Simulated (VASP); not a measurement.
# PbO (Pm-3m) in VASP: a series of runs

Aim: see how the results for PbO move with the level of theory and the settings. Levels: PBE, HSE06, PBE-based global hybrid with 100 % exact exchange. Tasks: single point.

Everything below comes from runs of VASP 6.6.1. Logs are shortened: lines on timing, memory, paths and dates and some standing lists are left out, and cuts for length are marked.

**1. The cell of the first run**

It takes space group Pm-3m (No. 221, cubic). Conventional cell: a = 3.179 Å, b = 3.179 Å, c = 3.179 Å, α = 90.00°, β = 90.00°, γ = 90.00°. Pb (site symmetry m-3m) has 8 O at 2.75 Å and 6 Pb at 3.18 Å within 3.6 Å. Within 3.6 Å of O (site symmetry m-3m) lie 8 Pb at 2.75 Å and 6 O at 3.18 Å.

**2. Single point, PBE**

INCAR

```
SYSTEM = PbO
ALGO     = Normal         ! electronic algorithm
EDIFF    = 1E-6           ! SCF threshold, eV
ENCUT    = 520            ! plane-wave cutoff, eV
GGA      = PE             ! functional
ISIF     = 2              ! what is computed and relaxed
ISMEAR   = 0              ! smearing method
LASPH    = .True.         ! aspherical terms in the spheres
LCHARG   = .False.        ! write CHGCAR
LREAL    = .False.        ! projectors in reciprocal space
LWAVE    = .False.        ! write WAVECAR
NBANDS   = 17             ! bands
NELM     = 80             ! most SCF steps
PREC     = Accurate       ! precision mode
SIGMA    = 0.01           ! smearing width, eV
```

KPOINTS

```
k-points
0
Gamma
  6 6 6
  0 0 0
```

POSCAR

```
PbO
1.0
    3.1793716484      0.0000000000      0.0000000000
    0.0000000000      3.1793716484      0.0000000000
    0.0000000000      0.0000000000      3.1793716484
Pb O
1 1
Direct
    0.0000000000      0.0000000000      0.0000000000
    0.5000000000      0.5000000000      0.5000000000
```

Potentials or basis: VASP PAW PBE potentials, release 64 (Pb_d, O).

On the command line:

```bash
> cat potpaw_PBE.64/Pb_d/POTCAR potpaw_PBE.64/O/POTCAR > POTCAR
> mpirun -np 1 vasp_std > vasp.out
```

OUTCAR:

```text
SYSTEM = PbO
   EDIFF = 1E-6
   ENCUT = 520
   GGA = PE
   ISIF = 2
   ISMEAR = 0
   LASPH = .True.
   LREAL = .False.
   NELM = 80
   PREC = Accurate

 ion  position               nearest neighbor table
   1  0.000  0.000  0.000-   2 2.75   2 2.75   2 2.75   2 2.75   2 2.75   2 2.75   2 2.75   2 2.75

   2  0.500  0.500  0.500-   1 2.75   1 2.75   1 2.75   1 2.75   1 2.75   1 2.75   1 2.75   1 2.75

  LATTYP: Found a simple cubic cell.
 ALAT       =     3.1793716484

  Lattice vectors:

 A1 = (   3.1793716484,   0.0000000000,   0.0000000000)
 A2 = (   0.0000000000,   3.1793716484,   0.0000000000)
 A3 = (   0.0000000000,   0.0000000000,   3.1793716484)

Analysis of symmetry for initial positions (statically):
=====================================================================
 Subroutine PRICEL returns:
 Original cell was already a primitive cell.

 Routine SETGRP: Setting up the symmetry group for a
 simple cubic supercell.

 Subroutine GETGRP returns: Found 48 space group operations
 (whereof 48 operations were pure point group operations)
 out of a pool of 48 trial point group operations.

The static configuration has the point symmetry O_h .

Analysis of symmetry for dynamics (positions and initial velocities):
=====================================================================
 Subroutine PRICEL returns:
 Original cell was already a primitive cell.

 Routine SETGRP: Setting up the symmetry group for a
 simple cubic supercell.

 Subroutine GETGRP returns: Found 48 space group operations
 (whereof 48 operations were pure point group operations)
 out of a pool of 48 trial point group operations.

The dynamic configuration has the point symmetry O_h .

 Subroutine INISYM returns: Found 48 space group operations
 (whereof 48 operations are pure point group operations),
 and found     1 'primitive' translations

----------------------------------------------------------------------------------------

                                     Primitive cell

  volume of cell :      32.1384

  direct lattice vectors                    reciprocal lattice vectors
     3.179371648  0.000000000  0.000000000     0.314527558  0.000000000  0.000000000
     0.000000000  3.179371648  0.000000000     0.000000000  0.314527558  0.000000000
     0.000000000  0.000000000  3.179371648     0.000000000  0.000000000  0.314527558

  length of vectors
     3.179371648  3.179371648  3.179371648     0.314527558  0.314527558  0.314527558

  position of ions in fractional coordinates (direct lattice)
     0.000000000  0.000000000  0.000000000
     0.500000000  0.500000000  0.500000000

  ion indices of the primitive-cell ions
   primitive index   ion index
                 1           1
                 2           2

----------------------------------------------------------------------------------------

 KPOINTS: k-points

Automatic generation of k-mesh.
 Grid dimensions read from file:
 generate k-points for:    6    6    6

 Generating k-lattice:

  Cartesian coordinates                     Fractional coordinates (reciprocal lattice)
     0.052421260  0.000000000  0.000000000     0.166666667  0.000000000  0.000000000
     0.000000000  0.052421260  0.000000000     0.000000000  0.166666667  0.000000000
     0.000000000  0.000000000  0.052421260     0.000000000  0.000000000  0.166666667

  Length of vectors
     0.052421260  0.052421260  0.052421260

  Shift w.r.t. Gamma in fractional coordinates (k-lattice)
     0.000000000  0.000000000  0.000000000

 Subroutine IBZKPT returns following result:
 ===========================================

 Found     20 irreducible k-points:

 Following reciprocal coordinates:
            Coordinates               Weight
  0.000000  0.000000  0.000000      1.000000
  0.166667  0.000000  0.000000      6.000000
  0.333333  0.000000  0.000000      6.000000
  0.500000  0.000000  0.000000      3.000000
  0.166667  0.166667  0.000000     12.000000
  0.333333  0.166667  0.000000     24.000000
[... 12 lines left out ...]
  0.500000  0.500000  0.333333      6.000000
  0.500000  0.500000  0.500000      1.000000
   k-points           NKPTS =     20   k-points in BZ     NKDIM =     20   number of bands    NBANDS=     17
   number of dos      NEDOS =    301   number of ions     NIONS =      2
   total plane-waves  NPLWV =  13824
   dimension x,y,z NGX =    24 NGY =   24 NGZ =   24
   dimension x,y,z NGXF=    48 NGYF=   48 NGZF=   48
   ions per type =               1   1
   NGX,Y,Z   is equivalent  to a cutoff of  12.55, 12.55, 12.55 a.u.
   NGXF,Y,Z  is equivalent  to a cutoff of  25.10, 25.10, 25.10 a.u.
 SYSTEM =  PbO
   PREC   = accura    normal or accurate (medium, high low for compatibility)
   ISTART =      0    job   : 0-new  1-cont  2-samecut
   ICHARG =      2    charge: 1-file 2-atom 10-const
   ISPIN  =      1    spin polarized calculation?
   LNONCOLLINEAR =      F non collinear calculations
   LSORBIT =      F    spin-orbit coupling
   LASPH  =      T    aspherical Exc in radial PAW
   ENCUT  =  520.0 eV  38.22 Ry    6.18 a.u.   5.91  5.91  5.91*2*pi/ulx,y,z
   NELM   =     80;   NELMIN=  2; NELMDL= -5     # of ELM steps
   EDIFF  = 0.1E-05   stopping-criterion for ELM
   LREAL  =      F    real-space projection
   EDIFFG = 0.1E-04   stopping-criterion for IOM
   NSW    =      0    number of steps for IOM
   IBRION =     -1    ionic relax: 0-MD 1-quasi-New 2-CG
   NFREE  =      0    steps in history (QN), initial steepest desc. (CG)
   ISIF   =      2    stress and relaxation
   ISYM   =      2    0-nonsym 1-usesym 2-fastsym
   POTIM  = 0.5000    time-step for ionic-motion
   TEBEG  =    0.0;   TEEND  =   0.0 temperature during run
   PSTRESS=    0.0 pullay stress
   NELECT =      20.0000    total number of electrons
   NUPDOWN=      -1.0000    fix difference up-down
   EMIN   =  10.00;   EMAX   =-10.00  energy-range for DOS
   EFERMI =   0.00;   METHOD = LEGACY
   ISMEAR =     0;   SIGMA  =   0.01  broadening in eV -4-tet -1-fermi 0-gaus
   EFERMI_NEDOS =   21; number of points for ismear=-14 and -15
   IALGO  =     38    algorithm
   IMIX   =      4    mixing-type and parameters
     AMIX     =   0.40;   BMIX     =  1.00
     AMIX_MAG =   1.60;   BMIX_MAG =  1.00
  volume/ion in A,a.u.               =      16.07       108.44
  Fermi-wavevector in a.u.,A,eV,Ry     =   1.397688  2.641247 26.579408  1.953531
  Thomas-Fermi vector in A             =   2.520920
   LORBIT       =      0    0 simple, 1 ext, 2 COOP (PROOUT), +10 PAW based schemes
   GGA     = PE    functional components
   LHFCALC =     F    Hartree Fock is set to
   AEXX    =    0.0000 exact exchange contribution
   IVDW    =     0    specifies the selected vdW correction
   LEPSILON=     F    determine dielectric tensor
   LRPA    =     F    only Hartree local field effects (RPA)
 non-spin polarized calculation
 Gauss-broadening in eV      SIGMA  =   0.01
  energy-cutoff  :      520.00
  volume of cell :       32.14
 maximum number of plane-waves:       912
 NGX is ok and might be reduce to    24

 number of electron      19.9999997 magnetization

 Free energy of the ion-electron system (eV)
  ---------------------------------------------------
  ext. energy  EPLUGINS =         0.00000000
  ---------------------------------------------------
  free energy    TOTEN  =        -9.74397675 eV

  energy without entropy =       -9.74397675  energy(sigma->0) =       -9.74397675

 E-fermi :   7.0257     XC(G=0): -11.3226

 val. band max:        6.9406346969   @ k =   0.3333   0.1667   0.0000
 cond. band min:       7.5830764847   @ k =   0.5000   0.0000   0.0000
 fundamental gap:      0.6424417879
 Fermi energy:         7.0257364492

 k-point     1 :       0.0000    0.0000    0.0000
  band No.  band energies     occupation
      1     -10.0335      2.00000
      2      -9.6218      2.00000
      3      -9.6218      2.00000
      4      -8.9198      2.00000
      5      -8.9198      2.00000
      6      -8.9198      2.00000
[... 9 lines left out ...]
     16      24.6978      0.00000
     17      26.0643      0.00000

 k-point     2 :       0.1667    0.0000    0.0000
  band No.  band energies     occupation
      1      -9.8675      2.00000
      2      -9.6128      2.00000
      3      -9.5006      2.00000
      4      -8.9688      2.00000
      5      -8.9688      2.00000
      6      -8.9157      2.00000
[... 9 lines left out ...]
     16      24.1084      0.00000
     17      25.5778      0.00000

 k-point     3 :       0.3333    0.0000    0.0000
  band No.  band energies     occupation
      1      -9.5946      2.00000
      2      -9.5060      2.00000
      3      -9.2584      2.00000
      4      -9.0650      2.00000
      5      -9.0650      2.00000
      6      -8.9076      2.00000
[... 9 lines left out ...]
     16      22.0148      0.00000
     17      25.5995      0.00000

 k-point     4 :       0.5000    0.0000    0.0000
  band No.  band energies     occupation
      1      -9.5855      2.00000
      2      -9.2800      2.00000
      3      -9.1669      2.00000
      4      -9.1121      2.00000
      5      -9.1121      2.00000
      6      -8.9035      2.00000
[... 9 lines left out ...]
     16      24.1696      0.00000
     17      24.3314      0.00000
[... 263 lines left out ...]
      1      -9.7045      2.00000
      2      -9.2884      2.00000
      3      -9.2220      2.00000
      4      -8.9850      2.00000
      5      -8.8433      2.00000
      6      -8.3198      2.00000
[... 9 lines left out ...]
     16      21.0637      0.00000
     17      27.5899      0.00000

 k-point    19 :       0.5000    0.5000    0.3333
  band No.  band energies     occupation
      1      -9.6331      2.00000
      2      -9.2818      2.00000
      3      -9.2818      2.00000
      4      -8.9128      2.00000
      5      -8.7594      2.00000
      6      -8.4155      2.00000
[... 9 lines left out ...]
     16      20.7719      0.00000
     17      27.0139      0.00000

 k-point    20 :       0.5000    0.5000    0.5000
  band No.  band energies     occupation
      1      -9.3477      2.00000
      2      -9.3477      2.00000
      3      -9.3477      2.00000
      4      -8.7567      2.00000
      5      -8.7567      2.00000
      6      -8.6886      2.00000
[... 9 lines left out ...]
     16      20.5957      0.00000
     17      26.1358      0.00000

------------------------ aborting loop because EDIFF is reached ----------------------------------------

  FORCE on cell =-STRESS in cart. coord.  units (eV):
  Direction    XX          YY          ZZ          XY          YZ          ZX
  --------------------------------------------------------------------------------------
  -------------------------------------------------------------------------------------
  Total        0.6399078      0.6399078      0.6399078      0.0000000      0.0000000     -0.0000000
  in kB       31.9009876     31.9009876     31.9009876      0.0000000      0.0000000     -0.0000000
  external PRESSURE =      31.9009876 kB  Pullay stress =       0.0000000 kB

 VOLUME and BASIS-vectors are now :
 -----------------------------------------------------------------------------
  energy-cutoff  :      520.00
  volume of cell :       32.14
      direct lattice vectors                 reciprocal lattice vectors
     3.179371648  0.000000000  0.000000000     0.314527558  0.000000000  0.000000000
     0.000000000  3.179371648  0.000000000     0.000000000  0.314527558  0.000000000
     0.000000000  0.000000000  3.179371648     0.000000000  0.000000000  0.314527558

 POSITION                                       TOTAL-FORCE (eV/Angst)
 -----------------------------------------------------------------------------------
      0.00000      0.00000      0.00000         0.000000      0.000000      0.000000
      1.58969      1.58969      1.58969         0.000000      0.000000      0.000000
 -----------------------------------------------------------------------------------
    total drift:                                0.000000      0.000000     -0.000000

  FREE ENERGIE OF THE ION-ELECTRON SYSTEM (eV)
  ---------------------------------------------------
  free  energy   TOTEN  =        -9.7439767453 eV

  energy  without entropy=       -9.7439767453  energy(sigma->0) =       -9.74397675
```

Wall time 4.7 s (1 thread of Intel Xeon 6975P-C (Granite Rapids), shared host); peak memory 0.14 GiB.

Results:

```yaml
Free_energy: -9.7440 eV
Pressure: 3.2 GPa
Band_gap_on_the_k_mesh: 0.64 eV (least direct gap 0.76 eV)
```

Caveat: the cell stands under pressure; the structure was generated, so it needn't be the stable form of PbO; spin-orbit coupling is left out, which moves the levels of the heavy elements.

**3. Single point, PBE**

INCAR

```
PREC = Accurate
ENCUT = 520
EDIFF = 1E-7
ISMEAR = 0
SIGMA = 0.01
LREAL = False
LASPH = True
NELM = 100
ALGO = Normal
ISIF = 2
LWAVE = False
LCHARG = False
GGA = PE
NBANDS = 17
```

KPOINTS

```
Automatic mesh
0
Gamma
  6 6 6
```

POSCAR is that of step 2.

Potentials or basis: VASP PAW PBE potentials, release 64 (Pb_d, O).

On the command line:

```bash
> cat potpaw_PBE.64/Pb_d/POTCAR potpaw_PBE.64/O/POTCAR > POTCAR
> mpirun -np 1 vasp_std > vasp.out
```

OUTCAR:

```text
PREC = Accurate
   ENCUT = 520
   EDIFF = 1E-7
   ISMEAR = 0
   LREAL = False
   LASPH = True
   NELM = 100
   ISIF = 2
   GGA = PE

 ion  position               nearest neighbor table
   1  0.000  0.000  0.000-   2 2.75   2 2.75   2 2.75   2 2.75   2 2.75   2 2.75   2 2.75   2 2.75

   2  0.500  0.500  0.500-   1 2.75   1 2.75   1 2.75   1 2.75   1 2.75   1 2.75   1 2.75   1 2.75

  LATTYP: Found a simple cubic cell.
 ALAT       =     3.1793716484

  Lattice vectors:

 A1 = (   3.1793716484,   0.0000000000,   0.0000000000)
 A2 = (   0.0000000000,   3.1793716484,   0.0000000000)
 A3 = (   0.0000000000,   0.0000000000,   3.1793716484)

Analysis of symmetry for initial positions (statically):
=====================================================================
 Subroutine PRICEL returns:
 Original cell was already a primitive cell.

 Routine SETGRP: Setting up the symmetry group for a
 simple cubic supercell.

 Subroutine GETGRP returns: Found 48 space group operations
 (whereof 48 operations were pure point group operations)
 out of a pool of 48 trial point group operations.

The static configuration has the point symmetry O_h .

[... 154 lines left out ...]
  energy without entropy =       -9.74397661  energy(sigma->0) =       -9.74397661

 E-fermi :   7.0246     XC(G=0): -11.3227

 val. band max:        6.9402286981   @ k =   0.3333   0.1667   0.0000
 cond. band min:       7.5826685870   @ k =   0.5000   0.0000   0.0000
 fundamental gap:      0.6424398889
 Fermi energy:         7.0246456805

 k-point     1 :       0.0000    0.0000    0.0000
  band No.  band energies     occupation
      1     -10.0338      2.00000
      2      -9.6221      2.00000
      3      -9.6221      2.00000
      4      -8.9200      2.00000
      5      -8.9200      2.00000
      6      -8.9200      2.00000
[... 377 lines left out ...]
      4      -8.7569      2.00000
      5      -8.7569      2.00000
      6      -8.6890      2.00000
[... 9 lines left out ...]
     16      20.5954      0.00000
     17      26.1356      0.00000

------------------------ aborting loop because EDIFF is reached ----------------------------------------

  FORCE on cell =-STRESS in cart. coord.  units (eV):
  Direction    XX          YY          ZZ          XY          YZ          ZX
  --------------------------------------------------------------------------------------
  -------------------------------------------------------------------------------------
  Total        0.6496561      0.6496561      0.6496561      0.0000000      0.0000000      0.0000000
  in kB       32.3869596     32.3869596     32.3869596      0.0000000      0.0000000      0.0000000
  external PRESSURE =      32.3869596 kB  Pullay stress =       0.0000000 kB

 VOLUME and BASIS-vectors are now :
 -----------------------------------------------------------------------------
  energy-cutoff  :      520.00
  volume of cell :       32.14
      direct lattice vectors                 reciprocal lattice vectors
     3.179371648  0.000000000  0.000000000     0.314527558  0.000000000  0.000000000
     0.000000000  3.179371648  0.000000000     0.000000000  0.314527558  0.000000000
     0.000000000  0.000000000  3.179371648     0.000000000  0.000000000  0.314527558

 POSITION                                       TOTAL-FORCE (eV/Angst)
 -----------------------------------------------------------------------------------
      0.00000      0.00000      0.00000         0.000000      0.000000      0.000000
      1.58969      1.58969      1.58969         0.000000      0.000000      0.000000
 -----------------------------------------------------------------------------------
    total drift:                                0.000000      0.000000     -0.000000

  FREE ENERGIE OF THE ION-ELECTRON SYSTEM (eV)
  ---------------------------------------------------
  free  energy   TOTEN  =        -9.7439766137 eV

  energy  without entropy=       -9.7439766137  energy(sigma->0) =       -9.74397661
```

OSZICAR:

```text
N       E                     dE             d eps       ncg     rms          rms(c)
DAV:   1     0.168765045183E+03    0.16877E+03   -0.10753E+04   704   0.144E+03
DAV:   2    -0.276652119480E+00   -0.16904E+03   -0.16002E+03   761   0.356E+02
DAV:   3    -0.117214001172E+02   -0.11445E+02   -0.11367E+02   816   0.100E+02
DAV:   4    -0.119486449841E+02   -0.22724E+00   -0.22701E+00   838   0.142E+01
DAV:   5    -0.119555941561E+02   -0.69492E-02   -0.69487E-02   915   0.246E+00    0.844E+00
DAV:   6    -0.100941272548E+02    0.18615E+01   -0.13110E+01   919   0.277E+01    0.510E+00
DAV:   7    -0.976852802738E+01    0.32560E+00   -0.18119E+00   838   0.106E+01    0.147E+00
DAV:   8    -0.978040863932E+01   -0.11881E-01   -0.46352E-01   852   0.696E+00    0.140E+00
DAV:   9    -0.974369485308E+01    0.36714E-01   -0.64746E-02   871   0.334E+00    0.146E-01
DAV:  10    -0.974413123312E+01   -0.43638E-03   -0.45598E-03   813   0.556E-01    0.102E-01
DAV:  11    -0.974406123380E+01    0.69999E-04   -0.13763E-03   742   0.287E-01    0.818E-02
DAV:  12    -0.974397636456E+01    0.84869E-04   -0.17385E-04   798   0.112E-01    0.418E-03
DAV:  13    -0.974397674625E+01   -0.38169E-06   -0.33670E-06   928   0.152E-02    0.197E-03
DAV:  14    -0.974397661303E+01    0.13322E-06   -0.19098E-07   620   0.353E-03    0.409E-04
DAV:  15    -0.974397661370E+01   -0.66939E-09   -0.24907E-08   448   0.165E-03
   1 F= -.97439766E+01 E0= -.97439766E+01  d E =-.705297E-34
```

stdout:

```text
POSCAR found type information on POSCAR PbO
 POSCAR found :  2 types and       2 ions
 scaLAPACK will be used
 LDA part: xc-table for (Slater+PW92), standard interpolation
 POSCAR, INCAR and KPOINTS ok, starting setup
 FFT: planning ... GRIDC
 FFT: planning ... GRID_SOFT
 FFT: planning ... GRID
 WAVECAR not read
 entering main loop
```

Run time: 4.5 s. Hardware: 1 thread of Intel Xeon 6975P-C (Granite Rapids), shared host; peak memory 0.14 GiB.

What came out:

```yaml
Free_energy: -9.7440 eV
Pressure: 3.2 GPa
Band_gap_on_the_k_mesh: 0.64 eV (least direct gap 0.76 eV)
```

Levels at points of the mesh, in eV from the valence-band top:
```
           k point  band 7  band 8  band 9  band 10  band 11  band 12  band 13  band 14
(0.00, 0.00, 0.00)   -8.05   -1.50   -1.50    -1.50     8.97     8.97     8.97    10.07
(0.50, 0.00, 0.00)   -8.81   -0.69   -0.69    -0.12     0.64     8.18     8.18    11.33
(0.50, 0.50, 0.00)   -5.61   -4.29   -4.29    -0.69     4.29     4.29    10.16    11.14
(0.50, 0.50, 0.50)   -3.01   -1.95   -1.95    -1.95     1.05     1.05     1.05    13.66
```

Caveat: the cell stands under pressure; the structure was generated, so it needn't be the stable form of PbO; spin-orbit coupling is left out, which moves the levels of the heavy elements. A k mesh can miss the band edges.

(Part 1 of 2 ends here.)
